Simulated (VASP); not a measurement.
BeTe, 8 atoms in the cell. The typed cell holds 8 atoms: a = 4.027 Å, b = 6.915 Å, c = 6.912 Å, α = 108.89°, β = 90.01°, γ = 90.00°. 

```yaml
Program: VASP 6.6.1
Task: single point
Functional: PBE
Potentials_or_basis: VASP PAW PBE potentials, release 64 (Be, Te)
Cutoff: 520 eV
k_mesh: 4 × 2 × 2
Occupations: gaussian, width 0.1 eV
Spin: no spin polarisation
Dipole_correction: no
Further_INCAR_settings: ALGO = Normal; EDIFF = 1e-06; NBANDS = 26
```

Potentials or basis: VASP PAW PBE potentials, release 64 (Be, Te).

Run with:

```console
$ cat potpaw_PBE.64/Be/POTCAR potpaw_PBE.64/Te/POTCAR > POTCAR
$ mpirun -np 1 vasp_std > vasp.out
```

Hardware: 1 thread of Intel Xeon 6975P-C, on a shared host.

Estimate the wall time of this run.

Wall time 78 s on 1 thread of Intel Xeon 6975P-C, with other jobs on the host, peak memory 0.29 GiB. Counts: scf iterations 13, k points 12.
